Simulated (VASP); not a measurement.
# Co (P6_3/mmc) in VASP: notebook

Runs on Co. Level: PBE. Tasks: single point.

All numbers are computed with VASP 6.6.1; they aren't measurements. Logs are shortened: lines on timing, memory, paths and dates and some standing lists are left out, and cuts for length are marked.

### 1 The cell of the first run

The structure is hexagonal, space group P6_3/mmc (No. 194). The conventional cell has a = 2.588 Å, b = 2.588 Å, c = 4.201 Å, α = 90.00°, β = 90.00°, γ = 120.00°. Within 3.4 Å of Co (site symmetry -6m2) lie 12 Co at 2.58 to 2.59 Å.

### 2 Single point, PBE (volume scaled by 1.1)

Input file INCAR:

```
PREC = Accurate
ENCUT = 520
EDIFF = 1E-7
ISMEAR = -1
SIGMA = 0.08
LREAL = False
LASPH = True
NELM = 100
ALGO = Normal
ISIF = 2
LWAVE = False
LCHARG = False
GGA = PE
NBANDS = 16
```

Input file KPOINTS:

```
regular mesh
0
Gamma
  15 15 8
```

Input file POSCAR:

```
Co
1.0
    2.5883391615      0.0000000000      0.0000000000
   -1.2941695808      2.2415674674      0.0000000000
    0.0000000000      0.0000000000      4.2012768419
Co
2
Direct
    0.3333333333      0.6666666667      0.2500000000
    0.6666666667      0.3333333333      0.7500000000
```

Potentials or basis: VASP PAW PBE potentials, release 64 (Co).

On the command line:

```
> cat potpaw_PBE.64/Co/POTCAR > POTCAR
> mpirun -np 1 vasp_std > vasp.out
```

OUTCAR:

```text
PREC = Accurate
   ENCUT = 520
   EDIFF = 1E-7
   ISMEAR = -1
   LREAL = False
   LASPH = True
   NELM = 100
   ISIF = 2
   GGA = PE

 ion  position               nearest neighbor table
   1  0.333  0.667  0.250-   2 2.58   2 2.58   2 2.58   2 2.58   2 2.58   2 2.58
   2  0.667  0.333  0.750-   1 2.58   1 2.58   1 2.58   1 2.58   1 2.58   1 2.58

  LATTYP: Found a hexagonal cell.
 ALAT       =     2.5883391615
 C/A-ratio  =     1.6231554598

  Lattice vectors:

 A1 = (   2.5883391615,   0.0000000000,   0.0000000000)
 A2 = (  -1.2941695808,   2.2415674674,   0.0000000000)
 A3 = (   0.0000000000,   0.0000000000,   4.2012768419)

Analysis of symmetry for initial positions (statically):
=====================================================================
 Subroutine PRICEL returns:
 Original cell was already a primitive cell.

 Routine SETGRP: Setting up the symmetry group for a
 hexagonal supercell.

 Subroutine GETGRP returns: Found 24 space group operations
 (whereof 12 operations were pure point group operations)
 out of a pool of 24 trial point group operations.

The static configuration has the point symmetry D_3d.
 The point group associated with its full space group is D_6h.

Analysis of symmetry for dynamics (positions and initial velocities):
=====================================================================
 Subroutine PRICEL returns:
 Original cell was already a primitive cell.

 Routine SETGRP: Setting up the symmetry group for a
 hexagonal supercell.

 Subroutine GETGRP returns: Found 24 space group operations
 (whereof 12 operations were pure point group operations)
 out of a pool of 24 trial point group operations.

The dynamic configuration has the point symmetry D_3d.
 The point group associated with its full space group is D_6h.

 Subroutine INISYM returns: Found 24 space group operations
 (whereof 12 operations are pure point group operations),
 and found     1 'primitive' translations

----------------------------------------------------------------------------------------

                                     Primitive cell

  volume of cell :      24.3755

  direct lattice vectors                    reciprocal lattice vectors
     2.588339161  0.000000000  0.000000000     0.386348132  0.223058198  0.000000000
[... 77 lines left out ...]
   PREC   = accura    normal or accurate (medium, high low for compatibility)
   ISTART =      0    job   : 0-new  1-cont  2-samecut
   ICHARG =      2    charge: 1-file 2-atom 10-const
   ISPIN  =      1    spin polarized calculation?
   LNONCOLLINEAR =      F non collinear calculations
   LSORBIT =      F    spin-orbit coupling
   LASPH  =      T    aspherical Exc in radial PAW
   ENCUT  =  520.0 eV  38.22 Ry    6.18 a.u.   4.81  4.81  7.81*2*pi/ulx,y,z
   NELM   =    100;   NELMIN=  2; NELMDL= -5     # of ELM steps
   EDIFF  = 0.1E-06   stopping-criterion for ELM
   LREAL  =      F    real-space projection
   EDIFFG = 0.1E-05   stopping-criterion for IOM
   NSW    =      0    number of steps for IOM
   IBRION =     -1    ionic relax: 0-MD 1-quasi-New 2-CG
   NFREE  =      0    steps in history (QN), initial steepest desc. (CG)
   ISIF   =      2    stress and relaxation
   ISYM   =      2    0-nonsym 1-usesym 2-fastsym
   POTIM  = 0.5000    time-step for ionic-motion
   TEBEG  =    0.0;   TEEND  =   0.0 temperature during run
   PSTRESS=    0.0 pullay stress
   NELECT =      18.0000    total number of electrons
   NUPDOWN=      -1.0000    fix difference up-down
   EMIN   =  10.00;   EMAX   =-10.00  energy-range for DOS
   EFERMI =   0.00;   METHOD = LEGACY
   ISMEAR =    -1;   SIGMA  =   0.08  broadening in eV -4-tet -1-fermi 0-gaus
   EFERMI_NEDOS =   21; number of points for ismear=-14 and -15
   IALGO  =     38    algorithm
   IMIX   =      4    mixing-type and parameters
     AMIX     =   0.40;   BMIX     =  1.00
     AMIX_MAG =   1.60;   BMIX_MAG =  1.00
  volume/ion in A,a.u.               =      12.19        82.25
  Fermi-wavevector in a.u.,A,eV,Ry     =   1.479725  2.796274 29.791112  2.189585
  Thomas-Fermi vector in A             =   2.593847
   LORBIT       =      0    0 simple, 1 ext, 2 COOP (PROOUT), +10 PAW based schemes
   GGA     = PE    functional components
   LHFCALC =     F    Hartree Fock is set to
   AEXX    =    0.0000 exact exchange contribution
   IVDW    =     0    specifies the selected vdW correction
   LEPSILON=     F    determine dielectric tensor
   LRPA    =     F    only Hartree local field effects (RPA)
 non-spin polarized calculation
  energy-cutoff  :      520.00
  volume of cell :       24.38
 maximum number of plane-waves:       672
 NGX is ok and might be reduce to    20
   NGX =  9   NGY =  9   NGZ = 15

 number of electron      18.0000002 magnetization

 Free energy of the ion-electron system (eV)
  ---------------------------------------------------
  ext. energy  EPLUGINS =         0.00000000
  ---------------------------------------------------
  free energy    TOTEN  =       -13.31673637 eV

  energy without entropy =      -13.17057472  energy(sigma->0) =      -13.24365554

 E-fermi :   8.5054     XC(G=0): -12.7490

 val. band max:        8.5047605518   @ k =   0.2667   0.0000   0.3750
 cond. band min:       8.5064168854   @ k =   0.3333   0.0667   0.1250
 fundamental gap:      0.0016563336
 Fermi energy:         8.5053887751

 k-point     1 :       0.0000    0.0000    0.0000
  band No.  band energies     occupation
      1       0.4430      2.00000
      2       4.5403      2.00000
      3       6.9924      2.00000
      4       7.0458      2.00000
      5       7.0458      2.00000
      6       7.3194      2.00000
[... 433 lines left out ...]
      3       5.4853      2.00000
      4       6.2083      2.00000
      5       6.7642      2.00000
      6       6.9256      2.00000
[... 8 lines left out ...]
     15      19.0882      0.00000
     16      21.0603      0.00000

 [... further k-points ...]
[... 5 lines left out ...]
  --------------------------------------------------------------------------------------
  -------------------------------------------------------------------------------------
  Total       -4.1206424     -4.1206424     -4.4105110      0.0000000     -0.0000000      0.0000000
  in kB     -270.8452452   -270.8452452   -289.8979808      0.0000000     -0.0000000      0.0000000
  external PRESSURE =    -277.1961571 kB  Pullay stress =       0.0000000 kB

 VOLUME and BASIS-vectors are now :
 -----------------------------------------------------------------------------
  energy-cutoff  :      520.00
  volume of cell :       24.38
      direct lattice vectors                 reciprocal lattice vectors
     2.588339161  0.000000000  0.000000000     0.386348132  0.223058198  0.000000000
    -1.294169581  2.241567467  0.000000000     0.000000000  0.446116396  0.000000000
     0.000000000  0.000000000  4.201276842     0.000000000  0.000000000  0.238022877

 POSITION                                       TOTAL-FORCE (eV/Angst)
 -----------------------------------------------------------------------------------
     -0.00000      1.49438      1.05032        -0.000000      0.000000      0.000000
      1.29417      0.74719      3.15096         0.000000      0.000000      0.000000
 -----------------------------------------------------------------------------------
    total drift:                               -0.000000     -0.000000     -0.000000

  FREE ENERGIE OF THE ION-ELECTRON SYSTEM (eV)
  ---------------------------------------------------
  free  energy   TOTEN  =       -13.3167363696 eV

  energy  without entropy=      -13.1705747169  energy(sigma->0) =      -13.24365554
```

stdout:

```text
POSCAR found type information on POSCAR Co
 POSCAR found :  1 types and       2 ions
 scaLAPACK will be used
 LDA part: xc-table for (Slater+PW92), standard interpolation
 POSCAR, INCAR and KPOINTS ok, starting setup
 FFT: planning ... GRIDC
 FFT: planning ... GRID_SOFT
 FFT: planning ... GRID
 WAVECAR not read
 entering main loop
```

Wall time 32 s (1 thread of Intel Xeon 6975P-C, shared host); peak memory 0.17 GiB.

What came out:

```
Free energy            : -13.3167 eV
Pressure               : -27.7 GPa
Band gap on the k mesh : zero (band 9 reaches 8.79 eV, above the bottom of band 10 at 7.60 eV)
```

Caveat: the run has no spin polarisation. Spin polarisation is off, so any magnetic state and its effect on volume and gap are missing.

### 3 Single point, PBE (volume scaled by 1.25)

Input file INCAR:

```
PREC     = Accurate       # precision mode
ENCUT    = 520            # plane-wave cutoff, eV
EDIFF    = 1E-6           # SCF threshold, eV
ISMEAR   = -1             # smearing method
SIGMA    = 0.08           # smearing width, eV
LREAL    = False          # projectors in reciprocal space
LASPH    = True           # aspherical terms in the spheres
NELM     = 80             # most SCF steps
ALGO     = Normal         # electronic algorithm
ISIF     = 2              # what is computed and relaxed
LWAVE    = False          # write WAVECAR
LCHARG   = False          # write CHGCAR
GGA      = PE             # functional
NBANDS   = 16             # bands
```

KPOINTS is that of step 2.

Input file POSCAR:

```
Co
1.0
    2.7010147709      0.0000000000      0.0000000000
   -1.3505073854      2.3391474075      0.0000000000
    0.0000000000      0.0000000000      4.3841668725
Co
2
Direct
    0.3333333333      0.6666666667      0.2500000000
    0.6666666667      0.3333333333      0.7500000000
```

Potentials or basis: VASP PAW PBE potentials, release 64 (Co).

On the command line:

```
> cat potpaw_PBE.64/Co/POTCAR > POTCAR
> mpirun -np 1 vasp_std > vasp.out
```

Wall time 31 s (1 thread of Intel Xeon 6975P-C, shared host); peak memory 0.17 GiB.

The run converged. Its results:

- Free energy: -12.6413 eV
- Pressure: -35.8 GPa
- Band gap on the k mesh: zero (band 9 reaches 7.16 eV, above the bottom of band 10 at 6.19 eV)

Stress tensor (GPa, compression positive):
```
-35.29   0.00   0.00
  0.00 -35.29   0.00
  0.00   0.00 -36.92
```

Levels at points of the mesh, in eV from the Fermi level:
```
           k point  band 6  band 7  band 8  band 9  band 10  band 11  band 12  band 13
(0.00, 0.00, 0.00)   -0.98   -0.98   -0.71   -0.71     0.08     0.08     0.28     5.14
(0.00, 0.00, 0.50)   -1.25   -1.25   -1.25   -0.15    -0.15    -0.15    -0.15    12.79
```

Caveat: the run has no spin polarisation. Spin polarisation is off, so any magnetic state and its effect on volume and gap are missing.

### 4 Single point, PBE, collinear spin, ferromagnetic start (volume scaled by 0.66)

Input file INCAR:

```
PREC = Accurate
ENCUT = 520
EDIFF = 1E-6
ISMEAR = -1
SIGMA = 0.08
LREAL = False
LASPH = True
NELM = 150
ALGO = Normal
ISIF = 2
LWAVE = False
LCHARG = True
ISPIN = 2
MAGMOM = 2 2
LORBIT = 11
LMAXMIX = 4
GGA = PE
LELF = True
LVHAR = True
NBANDS = 20
```

Input file KPOINTS:

```
Automatic mesh
0
Gamma
  15 15 8
```

Input file POSCAR:

```
Co
1.0
    2.1830897977      0.0000000000      0.0000000000
   -1.0915448988      1.8906112235      0.0000000000
    0.0000000000      0.0000000000      3.5434941244
Co
2
Direct
    0.3333333333      0.6666666667      0.2500000000
    0.6666666667      0.3333333333      0.7500000000
```

On the command line:

```
> cat potpaw_PBE.64/Co/POTCAR > POTCAR
> mpirun -np 1 vasp_std > vasp.out
```

Wall time 70 s (1 thread of Intel Xeon 6975P-C, shared host); peak memory 0.17 GiB.

Results (log left out):

```
Free energy            : -11.0828 eV
Pressure               : 193.5 GPa
Band gap on the k mesh : zero (filled and empty bands overlap)
Net moment             : 0.03 μB per cell
```

Stress tensor (GPa, compression positive):
```
194.53   0.00   0.00
  0.00 194.53   0.00
  0.00   0.00 191.59
```

Levels at points of the mesh, in eV from the Fermi level:
Spin up:
```
           k point  band 5  band 6  band 7  band 8  band 9  band 10  band 11  band 12  band 13  band 14
(0.00, 0.00, 0.00)   -3.20   -2.58   -2.58   -1.89   -1.89    -0.43     0.14     0.14    10.76    24.83
(0.00, 0.00, 0.50)   -3.31   -3.31   -3.31   -3.31   -0.41    -0.41    -0.41    -0.41    19.89    19.89
```
Spin down:
| k point | band 7 | band 8 | band 9 | band 10 | band 11 | band 12 |
| --- | --- | --- | --- | --- | --- | --- |
| (0.00, 0.00, 0.00) | -2.57 | -1.87 | -1.87 | -0.43 | 0.16 | 0.16 |
| (0.00, 0.00, 0.50) | -3.29 | -3.29 | -0.39 | -0.39 | -0.39 | -0.39 |

Caveat: the starting moments collapsed, and a magnetic state may lie lower.

### 5 Single point, PBE, collinear spin, ferromagnetic start (volume scaled by 0.66)

Input file INCAR:

```
SYSTEM = Co
  PREC = Accurate
  ENCUT = 520
  EDIFF = 1E-6
  ISMEAR = -1
  SIGMA = 0.08
  LREAL = .False.
  LASPH = .True.
  NELM = 150
  ALGO = Normal
  ISIF = 2
  LWAVE = .False.
  LCHARG = .False.
  ISPIN = 2
  MAGMOM = 2 2
  LORBIT = 11
  LMAXMIX = 4
  GGA = PE
  NBANDS = 20
```

Input file KPOINTS:

```
Automatic mesh
0
Gamma
  15 15 8
  0 0 0
```

POSCAR is that of step 4.

Potentials or basis: VASP PAW PBE potentials, release 64 (Co).

On the command line:

```
> cat potpaw_PBE.64/Co/POTCAR > POTCAR
> mpirun -np 1 vasp_std > vasp.out
```

OUTCAR:

```text
SYSTEM = Co
   PREC = Accurate
   ENCUT = 520
   EDIFF = 1E-6
   ISMEAR = -1
   LREAL = .False.
   LASPH = .True.
   NELM = 150
   ISIF = 2
   ISPIN = 2
   LORBIT = 11
   GGA = PE

 ion  position               nearest neighbor table
   1  0.333  0.667  0.250-   2 2.17   2 2.17   2 2.17   2 2.17   2 2.17   2 2.17   2 3.08   2 3.08
                             2 3.08   2 3.08   2 3.08   2 3.08
   2  0.667  0.333  0.750-   1 2.17   1 2.17   1 2.17   1 2.17   1 2.17   1 2.17   1 3.08   1 3.08
                             1 3.08   1 3.08   1 3.08   1 3.08

  LATTYP: Found a hexagonal cell.
 ALAT       =     2.1830897977
 C/A-ratio  =     1.6231554598

  Lattice vectors:

 A1 = (   2.1830897977,   0.0000000000,   0.0000000000)
 A2 = (  -1.0915448988,   1.8906112235,   0.0000000000)
 A3 = (   0.0000000000,   0.0000000000,   3.5434941244)

Analysis of symmetry for initial positions (statically):
=====================================================================
 Subroutine PRICEL returns:
 Original cell was already a primitive cell.

 Routine SETGRP: Setting up the symmetry group for a
 hexagonal supercell.

 Subroutine GETGRP returns: Found 24 space group operations
 (whereof 12 operations were pure point group operations)
 out of a pool of 24 trial point group operations.

The static configuration has the point symmetry D_3d.
 The point group associated with its full space group is D_6h.

Analysis of symmetry for dynamics (positions and initial velocities):
=====================================================================
 Subroutine PRICEL returns:
 Original cell was already a primitive cell.

 Routine SETGRP: Setting up the symmetry group for a
 hexagonal supercell.

 Subroutine GETGRP returns: Found 24 space group operations
 (whereof 12 operations were pure point group operations)
 out of a pool of 24 trial point group operations.

The dynamic configuration has the point symmetry D_3d.
 The point group associated with its full space group is D_6h.

Analysis of structural, dynamic, and magnetic symmetry:
=====================================================================
 Subroutine PRICEL returns:
[... 148 lines left out ...]

 Free energy of the ion-electron system (eV)
  ---------------------------------------------------
  ext. energy  EPLUGINS =         0.00000000
  ---------------------------------------------------
  free energy    TOTEN  =       -11.08283020 eV

  energy without entropy =      -11.01285088  energy(sigma->0) =      -11.04784054

 E-fermi :  17.4994     XC(G=0): -15.9207

 val. band max:       17.4985526275   @ k =   0.2667   0.0667   0.3750
 cond. band min:      17.5008268566   @ k =   0.2667   0.2000   0.3750
 fundamental gap:      0.0022742291
 Fermi energy:        17.4994136277

 spin component 1

 k-point     1 :       0.0000    0.0000    0.0000
  band No.  band energies     occupation
      1       5.8341      1.00000
      2       9.9669      1.00000
      3      14.2215      1.00000
      4      14.2947      1.00000
      5      14.2947      1.00000
      6      14.9153      1.00000
[... 541 lines left out ...]
     19      43.6174      0.00000
     20      53.9152      0.00000

 [... further k-points ...]

 spin component 2

 k-point     1 :       0.0000    0.0000    0.0000
  band No.  band energies     occupation
      1       5.8348      1.00000
      2       9.9752      1.00000
      3      14.2358      1.00000
      4      14.3084      1.00000
      5      14.3084      1.00000
      6      14.9296      1.00000
[... 541 lines left out ...]
     19      43.6209      0.00000
     20      53.9364      0.00000

 [... further k-points ...]
[... 5 lines left out ...]
  --------------------------------------------------------------------------------------
  -------------------------------------------------------------------------------------
  Total       17.7574396     17.7574396     17.4890814      0.0000000      0.0000000      0.0000000
  in kB     1945.2945921   1945.2945920   1915.8964464      0.0000001      0.0000000      0.0000000
  external PRESSURE =    1935.4952102 kB  Pullay stress =       0.0000000 kB

 VOLUME and BASIS-vectors are now :
 -----------------------------------------------------------------------------
  energy-cutoff  :      520.00
  volume of cell :       14.63
      direct lattice vectors                 reciprocal lattice vectors
     2.183089798  0.000000000  0.000000000     0.458066361  0.264464737  0.000000000
    -1.091544899  1.890611224  0.000000000     0.000000000  0.528929474  0.000000000
     0.000000000  0.000000000  3.543494124     0.000000000  0.000000000  0.282207326

 POSITION                                       TOTAL-FORCE (eV/Angst)
 -----------------------------------------------------------------------------------
     -0.00000      1.26041      0.88587        -0.000000      0.000000      0.000000
      1.09154      0.63020      2.65762         0.000000      0.000000      0.000000
 -----------------------------------------------------------------------------------
    total drift:                               -0.000000      0.000000     -0.000000

  FREE ENERGIE OF THE ION-ELECTRON SYSTEM (eV)
  ---------------------------------------------------
  free  energy   TOTEN  =       -11.0828301999 eV

  energy  without entropy=      -11.0128508778  energy(sigma->0) =      -11.04784054

 total charge

# of ion       s       p       d       tot
------------------------------------------
    1        0.704   0.984   7.702   9.390
    2        0.704   0.984   7.702   9.390
--------------------------------------------------
tot          1.408   1.967  15.405  18.780

 magnetization (x)

# of ion       s       p       d       tot
------------------------------------------
    1       -0.000  -0.001   0.014   0.013
    2       -0.000  -0.001   0.014   0.013
--------------------------------------------------
tot         -0.000  -0.001   0.028   0.027
```

stdout:

```text
POSCAR found type information on POSCAR Co
 POSCAR found :  1 types and       2 ions
 scaLAPACK will be used
 LDA part: xc-table for (Slater+PW92), standard interpolation
 POSCAR, INCAR and KPOINTS ok, starting setup
 FFT: planning ... GRIDC
 FFT: planning ... GRID_SOFT
 FFT: planning ... GRID
 WAVECAR not read
 entering main loop
```

Wall time 78 s (1 thread of Intel Xeon 6975P-C, shared host); peak memory 0.17 GiB.

What came out:

| Item | Value |
| --- | --- |
| Free energy | -11.0828 eV |
| Pressure | 193.5 GPa |
| Band gap on the k mesh | zero (filled and empty bands overlap) |
| Net moment | 0.03 μB per cell |

Stress tensor (GPa, compression positive):
```
194.53   0.00   0.00
  0.00 194.53   0.00
  0.00   0.00 191.59
```

Levels at points of the mesh, in eV from the Fermi level:
Spin up:
```csv
k point,band 6,band 7,band 8,band 9,band 10,band 11,band 12,band 13
"(0.00, 0.00, 0.00)",-2.58,-2.58,-1.89,-1.89,-0.43,0.14,0.14,10.76
"(0.00, 0.00, 0.50)",-3.31,-3.31,-3.31,-0.41,-0.41,-0.41,-0.41,19.89
```
Spin down:
```tsv
k point	band 6	band 7	band 8	band 9	band 10	band 11	band 12	band 13
(0.00, 0.00, 0.00)	-2.57	-2.57	-1.87	-1.87	-0.43	0.16	0.16	10.77
(0.00, 0.00, 0.50)	-3.29	-3.29	-3.29	-0.39	-0.39	-0.39	-0.39	19.89
```

Caveat: the starting moments collapsed, and a magnetic state may lie lower.
